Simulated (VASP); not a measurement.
# KTaO3: single point with PBEsol

KTaO3:

```
K Ta O
1.0
     3.98538    0.00000    0.00000
     0.00000    3.98538    0.00000
     0.00000    0.00000    3.98538
K Ta O
1 1 3
Direct
  0.50000 0.50000 0.50000
  0.00000 0.00000 0.00000
  0.50000 0.00000 0.00000
  0.00000 0.50000 0.00000
  0.00000 0.00000 0.50000
```

| Item | Value |
| --- | --- |
| Program | VASP 6.6.1 |
| Task | single point |
| Functional | PBEsol |
| Potentials or basis | VASP PAW PBE potentials, release 64 (K_sv, Ta_pv, O) |
| Cutoff | 600 eV |
| k mesh | 6 × 6 × 6 |
| Occupations | fermi-dirac, width 0.02 eV |
| Spin | no spin polarisation |

The pressure is 0.6 GPa and the band gap on the k mesh is 2.09 eV (least direct gap 2.71 eV).

Levels at points of the mesh, in eV from the valence-band top:
```tsv
k point	band 15	band 16	band 17	band 18	band 19	band 20	band 21	band 22	band 23	band 24
(0.00, 0.00, 0.00)	-1.08	-1.08	-0.62	-0.62	-0.62	2.09	2.09	2.09	6.46	6.78
(0.50, 0.00, 0.00)	-2.35	-2.18	-1.55	-0.85	-0.85	2.25	5.00	5.00	6.82	8.42
(0.50, 0.50, 0.00)	-2.89	-1.66	-1.45	-1.45	-0.04	5.04	5.04	6.33	7.66	10.04
(0.50, 0.50, 0.50)	-3.95	-3.95	0.00	0.00	0.00	6.47	6.47	6.47	8.81	8.81
```

It took 67 s on 1 thread of Intel Xeon 8259CL, on a shared host, peak memory 0.2 GiB.

Caveat: the PAW data sets were made with another functional, which shifts forces and pressure a little; spin-orbit coupling is left out, which moves the levels of the heavy elements. A k mesh can miss the band edges.
